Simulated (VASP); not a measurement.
A run of VASP 6.6.1 is set up as follows.

INCAR

```
PREC = Accurate
ENCUT = 520
EDIFF = 1E-6
ISMEAR = -1
SIGMA = 0.01
LREAL = Auto
LASPH = True
NELM = 120
ALGO = Normal
ISIF = 2
LWAVE = False
LCHARG = False
GGA = CA
NELECT = 200.0
NBANDS = 124
GGA_COMPAT = False
```

Contents of KPOINTS:

```
Automatic mesh
0
Gamma
  1 1 1
  0.25 0.25 0.25
```

POSCAR

```
TiAl14O24
1.0
    2.4039417600      1.3879164200      4.3742070900
   -4.8078835200      2.7758328500      8.7484141900
    0.0000000000     -5.5516656900      8.7484141900
Ti Al O
1 14 24
Direct
    0.7499740100      0.3710172000      0.3786183000
    0.1448830600      0.0740567500      0.0762367600
    0.3648141000      0.1651847500      0.1722615000
    0.6436788000      0.3286650100      0.8167323600
    0.8459238700      0.4240997900      0.9332275700
    0.1743802400      0.0711371000      0.5734109500
    0.3293737200      0.1752074900      0.6784056900
    0.6564821600      0.8155131300      0.3245149700
    0.8581923900      0.9319102400      0.4202703400
    0.1601564100      0.5800090900      0.0710351000
    0.3415992200      0.6775305800      0.1687225700
    0.6532067800      0.8234392600      0.8235761600
    0.8493798800      0.9253539400      0.9249916100
    0.1368269600      0.5767436900      0.5836017500
    0.3564972100      0.6731699800      0.6744867300
    0.4538492200      0.0251281800      0.3732995800
    0.9767846100      0.1150464400      0.2744095200
    0.1159824200      0.3727832500      0.1932387600
    0.7527657400      0.2210025100      0.0276897200
    0.2533313700      0.2621350000      0.4866825400
    0.5590529700      0.4877916100      0.1125883300
    0.4394859900      0.0268359500      0.8767308800
    0.9372586200      0.1204027100      0.7887180100
    0.0480277400      0.3757640000      0.7240594400
    0.7522361200      0.1867403900      0.5619211900
    0.2551563900      0.2755187900      0.9686138500
    0.5254472700      0.4744464200      0.6330492400
    0.3842924100      0.5564118300      0.3759432800
    0.9419557900      0.6359450600      0.2611715100
    0.0589377500      0.8756247300      0.2185824300
    0.7508053600      0.7234238800      0.0253234600
    0.2468781700      0.7803418400      0.4734253300
    0.5687332300      0.9682873600      0.1220753200
    0.4425184600      0.5303122900      0.8729234100
    0.9336406100      0.6266895000      0.7803546300
    0.0626916500      0.8722640500      0.7221008500
    0.7488796700      0.7213398800      0.5277994700
    0.2508512900      0.7867781700      0.9621228500
    0.5656615500      0.9597011500      0.6285124400
```

Potentials or basis: VASP PAW LDA potentials, release 64 (Ti_sv, Al, O).

Run with:

```sh
$ cat potpaw_LDA.64/Ti_sv/POTCAR potpaw_LDA.64/Al/POTCAR potpaw_LDA.64/O/POTCAR > POTCAR
$ mpirun -np 1 vasp_std > vasp.out
```

Problem. Estimate the largest force.

Solution. 0.341 eV/Å.

Forces in eV/Å, atoms in the order of the input:
```
Ti   0.003  0.036 -0.006
Al  -0.006  0.011  0.031
Al  -0.077 -0.015  0.012
Al   0.021 -0.004  0.022
Al  -0.007 -0.007 -0.019
Al  -0.041 -0.023 -0.027
Al   0.030  0.044  0.000
Al  -0.011 -0.012  0.018
Al   0.009 -0.032 -0.017
Al   0.027 -0.084 -0.006
Al   0.027 -0.059  0.003
Al  -0.017 -0.006 -0.014
Al  -0.003 -0.014  0.014
Al   0.017  0.062 -0.008
Al   0.017  0.015 -0.030
O    0.117  0.010 -0.034
O    0.268  0.156 -0.049
O   -0.049 -0.069 -0.033
O   -0.027  0.088 -0.026
O    0.160 -0.300  0.012
O   -0.219  0.183 -0.068
O    0.089 -0.002 -0.009
O    0.044  0.090  0.003
O   -0.044 -0.105  0.004
O   -0.048  0.041  0.004
O    0.048 -0.093 -0.004
O   -0.216 -0.181  0.075
O    0.089  0.003  0.025
O   -0.029  0.297  0.072
O   -0.046 -0.060 -0.009
O   -0.061  0.122  0.001
O    0.052 -0.081 -0.013
O   -0.114  0.007 -0.007
O    0.089  0.009  0.010
O    0.051  0.085  0.007
O   -0.048 -0.078  0.008
O   -0.047  0.059  0.025
O    0.060 -0.079  0.000
O   -0.104 -0.014  0.030
```

Caveat: the k points lie up to 1.22 Å⁻¹ apart, too coarse for converged energies, forces and pressures; the cell carries a net charge on a neutralising background, which shifts energy and pressure.

Time and hardware: the LDA single point behind this (39 atoms in its input) took 86 s of wall time on one MPI rank of Intel Xeon 8481C. The host was shared, so the time is rough.
